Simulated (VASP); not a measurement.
# SiNi2 in VASP: single point with PBEsol

Aim: the single point of SiNi2 with PBEsol.

Everything below comes from runs of VASP 6.6.1. Logs are shortened: lines on timing, memory, paths and dates and some standing lists are left out, and cuts for length are marked.

## 1. The cell of the first run

The typed cell holds 6 atoms: a = 3.868 Å, b = 3.868 Å, c = 4.917 Å, α = 90.00°, β = 90.00°, γ = 120.00°.

## 2. Single point, PBEsol

Input file INCAR:

```
  ALGO = Fast
  EDIFF = 1E-6
  ENCUT = 520
  GGA = PS
  ISIF = 2
  ISMEAR = 0
  LASPH = T
  LCHARG = F
  LREAL = F
  LWAVE = F
  NBANDS = 33
  NELM = 60
  PREC = Accurate
  SIGMA = 0.15
```

Input file KPOINTS:

```
k-points
0
Gamma
  12 12 8
```

Input file POSCAR:

```
SiNi2
1.0
    3.8684636250      0.0000000000      0.0000000000
   -1.9342318125      3.3501877729      0.0000000000
    0.0000000000      0.0000000000      4.9169852513
Si Ni
2 4
Direct
    0.3333082417      0.6666568442      0.7500096932
    0.6666895731      0.3333448883      0.2500018993
    0.0000019648     -0.0000009707     -0.0000021744
    0.0000017858     -0.0000014545      0.4999977130
    0.3333564661      0.6666779225      0.2499999325
    0.6666419685      0.3333227703      0.7499929366
```

Potentials or basis: VASP PAW PBE potentials, release 64 (Si, Ni).

Run with:

```
cat potpaw_PBE.64/Si/POTCAR potpaw_PBE.64/Ni/POTCAR > POTCAR
mpirun -np 1 vasp_std > vasp.out
```

OUTCAR:

```text
EDIFF = 1E-6
   ENCUT = 520
   GGA = PS
   ISIF = 2
   ISMEAR = 0
   LASPH = T
   LREAL = F
   NELM = 60
   PREC = Accurate

 ion  position               nearest neighbor table
   1  0.333  0.667  0.750-   6 2.23   6 2.23   6 2.23   5 2.46   5 2.46   3 2.55   3 2.55   4 2.55
                             4 2.55   3 2.55   4 2.55
   2  0.667  0.333  0.250-   5 2.23   5 2.23   5 2.23   6 2.46   6 2.46   4 2.55   4 2.55   3 2.55
                             3 2.55   4 2.55   3 2.55
   3  0.000  1.000  1.000-   4 2.46   4 2.46   1 2.55   6 2.55   5 2.55   1 2.55   2 2.55   2 2.55
                             5 2.55   6 2.55   5 2.55   1 2.55   6 2.55   2 2.55
   4  0.000  1.000  0.500-   3 2.46   3 2.46   6 2.55   5 2.55   2 2.55   2 2.55   1 2.55   1 2.55
                             6 2.55   5 2.55   5 2.55   6 2.55   2 2.55   1 2.55
   5  0.333  0.667  0.250-   2 2.23   2 2.23   2 2.23   1 2.46   1 2.46   4 2.55   3 2.55   4 2.55
                             3 2.55   4 2.55   3 2.55
   6  0.667  0.333  0.750-   1 2.23   1 2.23   1 2.23   2 2.46   2 2.46   4 2.55   3 2.55   4 2.55
                             4 2.55   3 2.55   3 2.55

  LATTYP: Found a hexagonal cell.
 ALAT       =     3.8684636250
 C/A-ratio  =     1.2710434239

  Lattice vectors:

 A1 = (   3.8684636250,   0.0000000000,   0.0000000000)
 A2 = (  -1.9342318125,   3.3501877729,   0.0000000000)
 A3 = (   0.0000000000,   0.0000000000,   4.9169852513)

Analysis of symmetry for initial positions (statically):
=====================================================================
 Subroutine PRICEL returns:
 Original cell was already a primitive cell.

 Routine SETGRP: Setting up the symmetry group for a
 hexagonal supercell.

 Subroutine GETGRP returns: Found  1 space group operations
 (whereof  1 operations were pure point group operations)
 out of a pool of 24 trial point group operations.

The static configuration has the point symmetry C_1 .

Analysis of symmetry for dynamics (positions and initial velocities):
=====================================================================
 Subroutine PRICEL returns:
 Original cell was already a primitive cell.

 Routine SETGRP: Setting up the symmetry group for a
 hexagonal supercell.

 Subroutine GETGRP returns: Found  1 space group operations
 (whereof  1 operations were pure point group operations)
 out of a pool of 24 trial point group operations.

The dynamic configuration has the point symmetry C_1 .

 Subroutine INISYM returns: Found  1 space group operations
 (whereof  1 operations are pure point group operations),
 and found     1 'primitive' translations

----------------------------------------------------------------------------------------

                                     Primitive cell

  volume of cell :      63.7245

  direct lattice vectors                    reciprocal lattice vectors
     3.868463625  0.000000000  0.000000000     0.258500557  0.149245366  0.000000000
    -1.934231812  3.350187773  0.000000000     0.000000000  0.298490732  0.000000000
     0.000000000  0.000000000  4.916985251     0.000000000  0.000000000  0.203376652

  length of vectors
     3.868463625  3.868463625  4.916985251     0.298490732  0.298490732  0.203376652

  position of ions in fractional coordinates (direct lattice)
     0.333308242  0.666656844  0.750009693
     0.666689573  0.333344888  0.250001899
     0.000001965  0.999999029  0.999997826
     0.000001786  0.999998545  0.499997713
     0.333356466  0.666677922  0.249999933
     0.666641969  0.333322770  0.749992937

  ion indices of the primitive-cell ions
   primitive index   ion index
                 1           1
                 2           2
                 3           3
                 4           4
                 5           5
                 6           6

----------------------------------------------------------------------------------------

 KPOINTS: k-points

Automatic generation of k-mesh.
 Grid dimensions read from file:
 generate k-points for:   12   12    8

 Generating k-lattice:

  Cartesian coordinates                     Fractional coordinates (reciprocal lattice)
     0.021541713  0.012437114  0.000000000     0.083333333  0.000000000  0.000000000
     0.000000000  0.024874228  0.000000000     0.000000000  0.083333333  0.000000000
     0.000000000  0.000000000  0.025422082     0.000000000  0.000000000  0.125000000

  Length of vectors
     0.024874228  0.024874228  0.025422082

  Shift w.r.t. Gamma in fractional coordinates (k-lattice)
     0.000000000  0.000000000  0.000000000

 Subroutine IBZKPT returns following result:
 ===========================================

 Found    580 irreducible k-points:

 Following reciprocal coordinates:
            Coordinates               Weight
  0.000000  0.000000  0.000000      1.000000
  0.083333  0.000000  0.000000      2.000000
  0.000000  0.083333  0.000000      2.000000
 -0.083333  0.083333  0.000000      2.000000
  0.166667  0.000000  0.000000      2.000000
  0.000000  0.166667  0.000000      2.000000
[... 16 lines left out ...]
  0.166667  0.083333  0.000000      2.000000
 -0.083333  0.250000  0.000000      2.000000
 [... further k-points ...]
   k-points           NKPTS =    580   k-points in BZ     NKDIM =    580   number of bands    NBANDS=     33
   number of dos      NEDOS =    301   number of ions     NIONS =      6
   total plane-waves  NPLWV =  36000
   dimension x,y,z NGX =    30 NGY =   30 NGZ =   40
   dimension x,y,z NGXF=    60 NGYF=   60 NGZF=   80
   ions per type =               2   4
   NGX,Y,Z   is equivalent  to a cutoff of  12.89, 12.89, 13.52 a.u.
   NGXF,Y,Z  is equivalent  to a cutoff of  25.78, 25.78, 27.05 a.u.
 SYSTEM =  unknown system
   PREC   = accura    normal or accurate (medium, high low for compatibility)
   ISTART =      0    job   : 0-new  1-cont  2-samecut
   ICHARG =      2    charge: 1-file 2-atom 10-const
   ISPIN  =      1    spin polarized calculation?
   LNONCOLLINEAR =      F non collinear calculations
   LSORBIT =      F    spin-orbit coupling
   LASPH  =      T    aspherical Exc in radial PAW
   ENCUT  =  520.0 eV  38.22 Ry    6.18 a.u.   7.19  7.19  9.14*2*pi/ulx,y,z
   NELM   =     60;   NELMIN=  2; NELMDL= -5     # of ELM steps
   EDIFF  = 0.1E-05   stopping-criterion for ELM
   LREAL  =      F    real-space projection
   EDIFFG = 0.1E-04   stopping-criterion for IOM
   NSW    =      0    number of steps for IOM
   IBRION =     -1    ionic relax: 0-MD 1-quasi-New 2-CG
   NFREE  =      0    steps in history (QN), initial steepest desc. (CG)
   ISIF   =      2    stress and relaxation
   ISYM   =      2    0-nonsym 1-usesym 2-fastsym
   POTIM  = 0.5000    time-step for ionic-motion
   TEBEG  =    0.0;   TEEND  =   0.0 temperature during run
   PSTRESS=    0.0 pullay stress
   NELECT =      48.0000    total number of electrons
   NUPDOWN=      -1.0000    fix difference up-down
   EMIN   =  10.00;   EMAX   =-10.00  energy-range for DOS
   EFERMI =   0.00;   METHOD = LEGACY
   ISMEAR =     0;   SIGMA  =   0.15  broadening in eV -4-tet -1-fermi 0-gaus
   EFERMI_NEDOS =   21; number of points for ismear=-14 and -15
   IALGO  =     68    algorithm
   IMIX   =      4    mixing-type and parameters
     AMIX     =   0.40;   BMIX     =  1.00
     AMIX_MAG =   1.60;   BMIX_MAG =  1.00
  volume/ion in A,a.u.               =      10.62        71.67
  Fermi-wavevector in a.u.,A,eV,Ry     =   1.489543  2.814828 30.187769  2.218738
  Thomas-Fermi vector in A             =   2.602438
   LORBIT       =      0    0 simple, 1 ext, 2 COOP (PROOUT), +10 PAW based schemes
   GGA     = PS    functional components
   LHFCALC =     F    Hartree Fock is set to
   AEXX    =    0.0000 exact exchange contribution
   IVDW    =     0    specifies the selected vdW correction
   LEPSILON=     F    determine dielectric tensor
   LRPA    =     F    only Hartree local field effects (RPA)
 non-spin polarized calculation
 RMM-DIIS sequential band-by-band and
 Gauss-broadening in eV      SIGMA  =   0.15
  energy-cutoff  :      520.00
  volume of cell :       63.72
 maximum number of plane-waves:      1740
 NGX is ok and might be reduce to    30

 number of electron      47.9999978 magnetization

 Free energy of the ion-electron system (eV)
  ---------------------------------------------------
  ext. energy  EPLUGINS =         0.00000000
  ---------------------------------------------------
  free energy    TOTEN  =       -39.57110387 eV

  energy without entropy =      -39.53215106  energy(sigma->0) =      -39.55162746

 E-fermi :  11.4060     XC(G=0): -13.2177

 val. band max:       11.4047353725   @ k =   0.3333   0.3333   0.2500
 cond. band min:      11.4193083723   @ k =   0.1667   0.0000   0.0000
 fundamental gap:      0.0145729998
 Fermi energy:        11.4059985442

 k-point     1 :       0.0000    0.0000    0.0000
  band No.  band energies     occupation
      1      -1.3970      2.00000
      2       3.1203      2.00000
      3       4.8101      2.00000
      4       6.1969      2.00000
      5       6.1969      2.00000
      6       7.3683      2.00000
[... 25 lines left out ...]
     32      17.0860      0.00000
     33      19.7799      0.00000

 k-point     2 :       0.0833    0.0000    0.0000
  band No.  band energies     occupation
      1      -1.3058      2.00000
      2       3.1361      2.00000
      3       4.8736      2.00000
      4       6.1844      2.00000
      5       6.2442      2.00000
      6       7.0446      2.00000
[... 25 lines left out ...]
     32      17.6123      0.00000
     33      19.1773      0.00000
[... 754 lines left out ...]
     32      17.8648      0.00000
     33      18.9462      0.00000

 k-point    24 :      -0.0833    0.2500    0.0000
  band No.  band energies     occupation
      1      -0.7687      2.00000
      2       3.1657      2.00000
      3       5.2399      2.00000
      4       5.9494      2.00000
      5       6.3159      2.00000
      6       6.5313      2.00000
[... 25 lines left out ...]
     32      17.8651      0.00000
     33      18.9169      0.00000

 [... further k-points ...]

------------------------ aborting loop because EDIFF is reached ----------------------------------------

  FORCE on cell =-STRESS in cart. coord.  units (eV):
  Direction    XX          YY          ZZ          XY          YZ          ZX
  --------------------------------------------------------------------------------------
  -------------------------------------------------------------------------------------
  Total        0.1182129      0.1172513      0.0251473      0.0009023      0.0000028      0.0000088
  in kB        2.9721380      2.9479616      0.6322583      0.0226847      0.0000702      0.0002213
  external PRESSURE =       2.1841193 kB  Pullay stress =       0.0000000 kB

 VOLUME and BASIS-vectors are now :
 -----------------------------------------------------------------------------
  energy-cutoff  :      520.00
  volume of cell :       63.72
      direct lattice vectors                 reciprocal lattice vectors
     3.868463625  0.000000000  0.000000000     0.258500557  0.149245366  0.000000000
    -1.934231812  3.350187773  0.000000000     0.000000000  0.298490732  0.000000000
     0.000000000  0.000000000  4.916985251     0.000000000  0.000000000  0.203376652

 POSITION                                       TOTAL-FORCE (eV/Angst)
 -----------------------------------------------------------------------------------
     -0.00008      2.23343      3.68779         0.000260      0.000058     -0.000179
      1.93430      1.11677      1.22926        -0.000155     -0.000120     -0.000052
     -1.93422      3.35018      4.91697        -0.000092      0.000035     -0.000011
     -1.93422      3.35018      2.45848        -0.000094      0.000043      0.000074
      0.00007      2.23350      1.22925        -0.000172     -0.000123      0.000086
      1.93416      1.11669      3.68770         0.000252      0.000109      0.000082
 -----------------------------------------------------------------------------------
    total drift:                                0.000001     -0.000001      0.000000

  FREE ENERGIE OF THE ION-ELECTRON SYSTEM (eV)
  ---------------------------------------------------
  free  energy   TOTEN  =       -39.5711038668 eV

  energy  without entropy=      -39.5321510595  energy(sigma->0) =      -39.55162746
```

It took 49 min on 1 thread of Intel Xeon 8259CL, shared host; peak memory 0.93 GiB.

Results:

```yaml
Free_energy: -39.5711 eV
Pressure: 0.2 GPa
Band_gap_on_the_k_mesh: zero (bands 24 and 25 overlap by 3.38 eV)
```

Stress tensor (GPa, compression positive):
```
0.30 0.00 0.00
0.00 0.29 0.00
0.00 0.00 0.06
```

Caveat: the PAW data sets were made with another functional, which shifts forces and pressure a little. Spin polarisation is off, so any magnetic state and its effect on volume and gap are missing.
